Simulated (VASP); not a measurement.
Runs of VASP 6.6.1 on LiF. The structure is that of space group Fm-3m (No. 225), or close to it. The cells are those of the table. 

| cell | gap on the mesh (eV) | pressure (GPa) |
| --- | --- | --- |
| a = 2.817 Å, angles 60.0°, 2 atoms | 9.37 | 4.0 |
| a = 2.787 Å, angles 60.0°, 2 atoms | 9.68 | 7.0 |
| a = 2.847 Å, angles 60.0°, 2 atoms | (b) | 1.5 |
| a = 2.933 Å, angles 60.0°, 2 atoms | 8.34 | -4.1 |
| a = 2.960 Å, angles 60.0°, 2 atoms | (a) | -5.4 |

Alike in all rows: task single point; level PBE; potentials or basis VASP PAW PBE potentials, release 64 (Li_sv, F); no spin polarisation; k mesh 10 × 10 × 10; cutoff (eV) 750; smearing gaussian 0.02 eV.

Q: Estimate the missing entries.

A: (a) 8.12; (b) 9.09.

Caveats: the cell stands under pressure (at least some runs); the cell stands under tension (at least some runs).

A k mesh can miss the band edges.

Run times: 5 timed runs behind this (PBE single point; inputs of 2 atoms) took 13 to 15 s of wall time each (median 15 s), on one MPI rank of Intel Xeon Platinum 8259CL (Skylake/Cascade Lake). The hosts were shared with other jobs, which can slow a run.
